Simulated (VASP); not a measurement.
# CsBr (Fm-3m) in VASP: a series of runs

Runs on CsBr. Level: PBE+D3(BJ). Tasks: single point.

Program: VASP 6.6.1. These are calculated values, not measurements. Logs are shortened: lines on timing, memory, paths and dates and some standing lists are left out, and cuts for length are marked.

## Step 1: The cell of the first run

Symmetry: Fm-3m, No. 225, cubic system. The conventional cell has a = 7.267 Å, b = 7.267 Å, c = 7.267 Å, α = 90.00°, β = 90.00°, γ = 90.00°. Cs (site symmetry m-3m) has 6 Br at 3.63 Å within 4.8 Å. Br (site symmetry m-3m) has 6 Cs at 3.63 Å within 4.8 Å.

## Step 2: Single point, PBE+D3(BJ)

File INCAR:

```
SYSTEM = CsBr
PREC = Accurate ; ENCUT = 500
EDIFF = 1E-6 ; ISMEAR = -1
SIGMA = 0.05 ; LREAL = .False.
LASPH = .True. ; NELM = 120
ALGO = Normal ; ISIF = 2
LWAVE = .False. ; LCHARG = .True.
GGA = PE ; IVDW = 12
LELF = .True. ; LVHAR = .True.
NBANDS = 15 ; GGA_COMPAT = .False.
```

File KPOINTS:

```
regular mesh
0
Gamma
  6 6 6
  0 0 0
```

File POSCAR:

```
CsBr
1.0
    0.0000000000      3.6333708648      3.6333708648
    3.6333708648      0.0000000000      3.6333708648
    3.6333708648      3.6333708648      0.0000000000
Cs Br
1 1
Direct
    0.0000000000      0.0000000000      0.0000000000
    0.5000000000      0.5000000000      0.5000000000
```

Potentials or basis: VASP PAW PBE potentials, release 64 (Cs_sv, Br).

Launch:

```sh
cat potpaw_PBE.64/Cs_sv/POTCAR potpaw_PBE.64/Br/POTCAR > POTCAR
mpirun -np 1 vasp_std > vasp.out
```

OUTCAR:

```text
SYSTEM = CsBr
   PREC = Accurate
   ENCUT = 500
   EDIFF = 1E-6
   ISMEAR = -1
   LREAL = .False.
   LASPH = .True.
   NELM = 120
   ISIF = 2
   GGA = PE
   IVDW = 12
 IVDW          = 12

 ion  position               nearest neighbor table
   1  0.000  0.000  0.000-
   2  0.500  0.500  0.500-

  LATTYP: Found a face centered cubic cell.
 ALAT       =     7.2667417296

  Lattice vectors:

 A1 = (   0.0000000000,   3.6333708648,   3.6333708648)
 A2 = (   3.6333708648,   0.0000000000,   3.6333708648)
 A3 = (   3.6333708648,   3.6333708648,   0.0000000000)

Analysis of symmetry for initial positions (statically):
=====================================================================
 Subroutine PRICEL returns:
 Original cell was already a primitive cell.

 Routine SETGRP: Setting up the symmetry group for a
 face centered cubic supercell.

 Subroutine GETGRP returns: Found 48 space group operations
 (whereof 48 operations were pure point group operations)
 out of a pool of 48 trial point group operations.

The static configuration has the point symmetry O_h .

Analysis of symmetry for dynamics (positions and initial velocities):
=====================================================================
 Subroutine PRICEL returns:
 Original cell was already a primitive cell.

 Routine SETGRP: Setting up the symmetry group for a
 face centered cubic supercell.

 Subroutine GETGRP returns: Found 48 space group operations
 (whereof 48 operations were pure point group operations)
 out of a pool of 48 trial point group operations.

The dynamic configuration has the point symmetry O_h .

 Subroutine INISYM returns: Found 48 space group operations
 (whereof 48 operations are pure point group operations),
 and found     1 'primitive' translations

----------------------------------------------------------------------------------------

                                     Primitive cell

  volume of cell :      95.9310

  direct lattice vectors                    reciprocal lattice vectors
     0.000000000  3.633370865  3.633370865    -0.137613257  0.137613257  0.137613257
     3.633370865  0.000000000  3.633370865     0.137613257 -0.137613257  0.137613257
     3.633370865  3.633370865  0.000000000     0.137613257  0.137613257 -0.137613257

  length of vectors
     5.138362354  5.138362354  5.138362354     0.238353154  0.238353154  0.238353154

  position of ions in fractional coordinates (direct lattice)
     0.000000000  0.000000000  0.000000000
     0.500000000  0.500000000  0.500000000

  ion indices of the primitive-cell ions
   primitive index   ion index
                 1           1
                 2           2

----------------------------------------------------------------------------------------

 KPOINTS: regular mesh

Automatic generation of k-mesh.
 Grid dimensions read from file:
 generate k-points for:    6    6    6

 Generating k-lattice:

  Cartesian coordinates                     Fractional coordinates (reciprocal lattice)
    -0.022935543  0.022935543  0.022935543     0.166666667  0.000000000  0.000000000
     0.022935543 -0.022935543  0.022935543     0.000000000  0.166666667  0.000000000
     0.022935543  0.022935543 -0.022935543     0.000000000  0.000000000  0.166666667

  Length of vectors
     0.039725526  0.039725526  0.039725526

  Shift w.r.t. Gamma in fractional coordinates (k-lattice)
     0.000000000  0.000000000  0.000000000

 Subroutine IBZKPT returns following result:
 ===========================================

 Found     16 irreducible k-points:

 Following reciprocal coordinates:
            Coordinates               Weight
  0.000000  0.000000  0.000000      1.000000
  0.166667  0.000000  0.000000      8.000000
  0.333333  0.000000  0.000000      8.000000
  0.500000  0.000000  0.000000      4.000000
  0.166667  0.166667  0.000000      6.000000
  0.333333  0.166667  0.000000     24.000000
[... 8 lines left out ...]
 -0.333333  0.333333  0.166667     24.000000
 -0.333333  0.500000  0.166667     12.000000
   k-points           NKPTS =     16   k-points in BZ     NKDIM =     16   number of bands    NBANDS=     15
   number of dos      NEDOS =    301   number of ions     NIONS =      2
   total plane-waves  NPLWV =  64000
   dimension x,y,z NGX =    40 NGY =   40 NGZ =   40
   dimension x,y,z NGXF=    80 NGYF=   80 NGZF=   80
   ions per type =               1   1
   NGX,Y,Z   is equivalent  to a cutoff of  12.94, 12.94, 12.94 a.u.
   NGXF,Y,Z  is equivalent  to a cutoff of  25.88, 25.88, 25.88 a.u.
 SYSTEM =  CsBr
   PREC   = accura    normal or accurate (medium, high low for compatibility)
   ISTART =      0    job   : 0-new  1-cont  2-samecut
   ICHARG =      2    charge: 1-file 2-atom 10-const
   ISPIN  =      1    spin polarized calculation?
   LNONCOLLINEAR =      F non collinear calculations
   LSORBIT =      F    spin-orbit coupling
   LASPH  =      T    aspherical Exc in radial PAW
   ENCUT  =  500.0 eV  36.75 Ry    6.06 a.u.   9.37  9.37  9.37*2*pi/ulx,y,z
   NELM   =    120;   NELMIN=  2; NELMDL= -5     # of ELM steps
   EDIFF  = 0.1E-05   stopping-criterion for ELM
   LREAL  =      F    real-space projection
   EDIFFG = 0.1E-04   stopping-criterion for IOM
   NSW    =      0    number of steps for IOM
   IBRION =     -1    ionic relax: 0-MD 1-quasi-New 2-CG
   NFREE  =      0    steps in history (QN), initial steepest desc. (CG)
   ISIF   =      2    stress and relaxation
   ISYM   =      2    0-nonsym 1-usesym 2-fastsym
   POTIM  = 0.5000    time-step for ionic-motion
   TEBEG  =    0.0;   TEEND  =   0.0 temperature during run
   PSTRESS=    0.0 pullay stress
   NELECT =      16.0000    total number of electrons
   NUPDOWN=      -1.0000    fix difference up-down
   EMIN   =  10.00;   EMAX   =-10.00  energy-range for DOS
   EFERMI =   0.00;   METHOD = LEGACY
   ISMEAR =    -1;   SIGMA  =   0.05  broadening in eV -4-tet -1-fermi 0-gaus
   EFERMI_NEDOS =   21; number of points for ismear=-14 and -15
   IALGO  =     38    algorithm
   IMIX   =      4    mixing-type and parameters
     AMIX     =   0.40;   BMIX     =  1.00
     AMIX_MAG =   1.60;   BMIX_MAG =  1.00
  volume/ion in A,a.u.               =      47.97       323.69
  Fermi-wavevector in a.u.,A,eV,Ry     =   0.901146  1.702919 11.048800  0.812064
  Thomas-Fermi vector in A             =   2.024191
   LORBIT       =      0    0 simple, 1 ext, 2 COOP (PROOUT), +10 PAW based schemes
   GGA     = PE    functional components
   LHFCALC =     F    Hartree Fock is set to
   AEXX    =    0.0000 exact exchange contribution
   IVDW    =    12    specifies the selected vdW correction
   LEPSILON=     F    determine dielectric tensor
   LRPA    =     F    only Hartree local field effects (RPA)
 non-spin polarized calculation
  energy-cutoff  :      500.00
  volume of cell :       95.93
 maximum number of plane-waves:      2457
 NGX is ok and might be reduce to    40
   NGX = 19   NGY = 19   NGZ = 19

 number of electron      15.9999999 magnetization

 Free energy of the ion-electron system (eV)
  ---------------------------------------------------
  ext. energy  EPLUGINS =         0.00000000
  ---------------------------------------------------
  free energy    TOTEN  =        -6.09506658 eV

  energy without entropy =       -6.09506658  energy(sigma->0) =       -6.09506658

 E-fermi :  -0.3132     XC(G=0):  -7.0843

 val. band max:       -1.5198594398   @ k =   0.0000   0.0000   0.0000
 cond. band min:       2.8672509273   @ k =   0.0000   0.0000   0.0000
 fundamental gap:      4.3871103671
 Fermi energy:        -0.3132014521

 k-point     1 :       0.0000    0.0000    0.0000
  band No.  band energies     occupation
      1     -20.8562      2.00000
      2     -13.5629      2.00000
      3      -7.6183      2.00000
      4      -7.6183      2.00000
      5      -7.6183      2.00000
      6      -1.5199      2.00000
      7      -1.5199      2.00000
      8      -1.5199      2.00000
      9       2.8673      0.00000
     10       4.9535      0.00000
     11       4.9535      0.00000
     12       4.9535      0.00000
     13       5.7331      0.00000
     14       5.7331      0.00000
     15       8.5261      0.00000

 k-point     2 :       0.1667    0.0000    0.0000
  band No.  band energies     occupation
      1     -20.8508      2.00000
      2     -13.5733      2.00000
      3      -7.6330      2.00000
      4      -7.6201      2.00000
      5      -7.6201      2.00000
      6      -1.7373      2.00000
      7      -1.6175      2.00000
      8      -1.6175      2.00000
      9       3.4471      0.00000
     10       4.8816      0.00000
     11       5.2438      0.00000
     12       5.2438      0.00000
     13       6.1352      0.00000
     14       6.1352      0.00000
     15       9.3635      0.00000

 k-point     3 :       0.3333    0.0000    0.0000
  band No.  band energies     occupation
      1     -20.8399      2.00000
      2     -13.5941      2.00000
      3      -7.6627      2.00000
      4      -7.6236      2.00000
      5      -7.6236      2.00000
      6      -2.0920      2.00000
      7      -1.7992      2.00000
      8      -1.7992      2.00000
      9       4.7096      0.00000
     10       5.0142      0.00000
     11       6.0331      0.00000
     12       6.0331      0.00000
     13       7.1544      0.00000
     14       7.1544      0.00000
     15       9.4033      0.00000
[... 199 lines left out ...]
 k-point    15 :      -0.3333    0.3333    0.1667
  band No.  band energies     occupation
      1     -20.8301      2.00000
      2     -13.5809      2.00000
      3      -7.7939      2.00000
      4      -7.7856      2.00000
      5      -7.6318      2.00000
      6      -1.9865      2.00000
      7      -1.7118      2.00000
      8      -1.6805      2.00000
      9       5.0005      0.00000
     10       5.0010      0.00000
     11       6.1714      0.00000
     12       6.9078      0.00000
     13       7.4868      0.00000
     14       8.1057      0.00000
     15       8.7070      0.00000

 k-point    16 :      -0.3333    0.5000    0.1667
  band No.  band energies     occupation
      1     -20.8288      2.00000
      2     -13.5692      2.00000
      3      -7.8822      2.00000
      4      -7.7891      2.00000
      5      -7.6582      2.00000
      6      -1.8460      2.00000
      7      -1.6271      2.00000
      8      -1.5864      2.00000
      9       4.1839      0.00000
     10       5.7570      0.00000
     11       5.7689      0.00000
     12       6.8659      0.00000
     13       7.4733      0.00000
     14       7.9679      0.00000
     15       8.9143      0.00000

------------------------ aborting loop because EDIFF is reached ----------------------------------------

 Edisp (eV)   -0.35087

 E8    (eV) :    -0.1785

  FORCE on cell =-STRESS in cart. coord.  units (eV):
  Direction    XX          YY          ZZ          XY          YZ          ZX
  --------------------------------------------------------------------------------------
  -------------------------------------------------------------------------------------
  Total       0.02184     0.02184     0.02184     0.00000    -0.00000     0.00000
  in kB       0.36469     0.36469     0.36469     0.00000    -0.00000     0.00000
  external pressure =        0.36 kB  Pullay stress =        0.00 kB

 VOLUME and BASIS-vectors are now :
 -----------------------------------------------------------------------------
  energy-cutoff  :      500.00
  volume of cell :       95.93
      direct lattice vectors                 reciprocal lattice vectors
     0.000000000  3.633370865  3.633370865    -0.137613257  0.137613257  0.137613257
     3.633370865  0.000000000  3.633370865     0.137613257 -0.137613257  0.137613257
     3.633370865  3.633370865  0.000000000     0.137613257  0.137613257 -0.137613257

 POSITION                                       TOTAL-FORCE (eV/Angst)
 -----------------------------------------------------------------------------------
      0.00000      0.00000      0.00000        -0.000000      0.000000      0.000000
      3.63337      3.63337      3.63337         0.000000      0.000000     -0.000000
 -----------------------------------------------------------------------------------
    total drift:                                0.000000     -0.000000      0.000000

  FREE ENERGIE OF THE ION-ELECTRON SYSTEM (eV)
  ---------------------------------------------------
  free  energy   TOTEN  =        -6.4459357411 eV

  energy  without entropy=       -6.4459357411  energy(sigma->0) =       -6.44593574
```

Wall time 53 s (1 thread of Intel Xeon 8259CL, shared host); peak memory 0.24 GiB.

Results:

* Free energy: -6.4459 eV
* Pressure: 0.0 GPa
* Band gap on the k mesh: 4.39 eV, direct
* Dispersion energy per atom: -0.175 eV

Caveat: spin-orbit coupling is left out, which moves the levels of the heavy elements.

## Step 3: Single point, PBE+D3(BJ)

This run uses another cell than the first one, of 48.17 Å³/atom, 1.004 times its volume.

File INCAR:

```
ALGO = Normal
EDIFF = 1E-6
ENCUT = 500
GGA = PE
GGA_COMPAT = False
ISIF = 2
ISMEAR = -1
IVDW = 12
LASPH = True
LCHARG = False
LREAL = False
LWAVE = False
NBANDS = 15
NELM = 120
PREC = Accurate
SIGMA = 0.05
```

File KPOINTS:

```
k-points
0
Gamma
  6 6 6
```

File POSCAR:

```
CsBr
1.0
    0.0000000000      3.6386243254      3.6386243254
    3.6386243254      0.0000000000      3.6386243254
    3.6386243254      3.6386243254      0.0000000000
Cs Br
1 1
Direct
    0.0000000000      0.0000000000      0.0000000000
    0.5000000000      0.5000000000      0.5000000000
```

Potentials or basis: VASP PAW PBE potentials, release 64 (Cs_sv, Br).

Launch:

```sh
cat potpaw_PBE.64/Cs_sv/POTCAR potpaw_PBE.64/Br/POTCAR > POTCAR
mpirun -np 1 vasp_std > vasp.out
```

OUTCAR:

```text
EDIFF = 1E-6
   ENCUT = 500
   GGA = PE
   ISIF = 2
   ISMEAR = -1
   IVDW = 12
   LASPH = True
   LREAL = False
   NELM = 120
   PREC = Accurate
 IVDW          = 12

 ion  position               nearest neighbor table
   1  0.000  0.000  0.000-
   2  0.500  0.500  0.500-

  LATTYP: Found a face centered cubic cell.
 ALAT       =     7.2772486508

  Lattice vectors:

 A1 = (   0.0000000000,   3.6386243254,   3.6386243254)
 A2 = (   3.6386243254,   0.0000000000,   3.6386243254)
 A3 = (   3.6386243254,   3.6386243254,   0.0000000000)

Analysis of symmetry for initial positions (statically):
=====================================================================
 Subroutine PRICEL returns:
 Original cell was already a primitive cell.

 Routine SETGRP: Setting up the symmetry group for a
 face centered cubic supercell.

 Subroutine GETGRP returns: Found 48 space group operations
 (whereof 48 operations were pure point group operations)
 out of a pool of 48 trial point group operations.

[... 163 lines left out ...]
      2     -13.5761      2.00000
      3      -7.6436      2.00000
      4      -7.6436      2.00000
      5      -7.6436      2.00000
      6      -1.5361      2.00000
      7      -1.5361      2.00000
      8      -1.5361      2.00000
      9       2.8401      0.00000
     10       4.9354      0.00000
     11       4.9354      0.00000
     12       4.9354      0.00000
     13       5.7119      0.00000
     14       5.7119      0.00000
[... 257 lines left out ...]
      2     -13.5819      2.00000
      3      -7.9032      2.00000
      4      -7.8116      2.00000
      5      -7.6832      2.00000
      6      -1.8594      2.00000
      7      -1.6453      2.00000
      8      -1.6039      2.00000
      9       4.1676      0.00000
     10       5.7314      0.00000
     11       5.7368      0.00000
     12       6.8323      0.00000
     13       7.4388      0.00000
     14       7.9334      0.00000
     15       8.8737      0.00000

------------------------ aborting loop because EDIFF is reached ----------------------------------------

 Edisp (eV)   -0.34935

 E8    (eV) :    -0.1778

  FORCE on cell =-STRESS in cart. coord.  units (eV):
  Direction    XX          YY          ZZ          XY          YZ          ZX
  --------------------------------------------------------------------------------------
  -------------------------------------------------------------------------------------
  Total      -0.00938    -0.00938    -0.00938     0.00000     0.00000    -0.00000
  in kB      -0.15591    -0.15591    -0.15591     0.00000     0.00000    -0.00000
  external pressure =       -0.16 kB  Pullay stress =        0.00 kB

 VOLUME and BASIS-vectors are now :
 -----------------------------------------------------------------------------
  energy-cutoff  :      500.00
  volume of cell :       96.35
      direct lattice vectors                 reciprocal lattice vectors
     0.000000000  3.638624325  3.638624325    -0.137414571  0.137414571  0.137414571
     3.638624325  0.000000000  3.638624325     0.137414571 -0.137414571  0.137414571
     3.638624325  3.638624325  0.000000000     0.137414571  0.137414571 -0.137414571

 POSITION                                       TOTAL-FORCE (eV/Angst)
 -----------------------------------------------------------------------------------
      0.00000      0.00000      0.00000        -0.000000     -0.000000     -0.000000
      3.63862      3.63862      3.63862         0.000000      0.000000      0.000000
 -----------------------------------------------------------------------------------
    total drift:                                0.000000     -0.000000      0.000000

  FREE ENERGIE OF THE ION-ELECTRON SYSTEM (eV)
  ---------------------------------------------------
  free  energy   TOTEN  =        -6.4459844739 eV

  energy  without entropy=       -6.4459844739  energy(sigma->0) =       -6.44598447
```

OSZICAR:

```text
N       E                     dE             d eps       ncg     rms          rms(c)
DAV:   1     0.920003822430E+02    0.92000E+02   -0.60114E+03   480   0.842E+02
DAV:   2     0.210370346344E+01   -0.89897E+02   -0.82198E+02   691   0.147E+02
DAV:   3    -0.628339323066E+01   -0.83871E+01   -0.83561E+01   641   0.501E+01
DAV:   4    -0.636862473548E+01   -0.85232E-01   -0.85224E-01   508   0.603E+00
DAV:   5    -0.636915975868E+01   -0.53502E-03   -0.53501E-03   648   0.499E-01    0.193E+00
DAV:   6    -0.610292224285E+01    0.26624E+00   -0.31381E-01   564   0.256E+00    0.113E+00
DAV:   7    -0.607969013661E+01    0.23232E-01   -0.15438E-01   592   0.177E+00    0.655E-01
DAV:   8    -0.609477020877E+01   -0.15080E-01   -0.15353E-02   494   0.731E-01    0.115E-01
DAV:   9    -0.609618325111E+01   -0.14130E-02   -0.24559E-03   592   0.250E-01    0.868E-02
DAV:  10    -0.609661557072E+01   -0.43232E-03   -0.46951E-04   494   0.129E-01    0.284E-02
DAV:  11    -0.609662835226E+01   -0.12782E-04   -0.54703E-05   599   0.392E-02    0.637E-03
DAV:  12    -0.609663627079E+01   -0.79185E-05   -0.13295E-05   494   0.232E-02    0.322E-03
DAV:  13    -0.609663638602E+01   -0.11522E-06   -0.49873E-07   506   0.360E-03
   1 F= -.64459845E+01 E0= -.64459845E+01  d E =-.282346E-10
```

It took 55 s on 1 thread of Intel Xeon 8259CL, shared host; peak memory 0.25 GiB.

Results:

- Free energy: -6.4460 eV
- Pressure: 0.0 GPa
- Band gap on the k mesh: 4.38 eV, direct
- Dispersion energy per atom: -0.175 eV

Caveat: three body term missing; spin-orbit coupling is left out, which moves the levels of the heavy elements. PBE gaps usually lie below the measured ones, often by a third to a half.
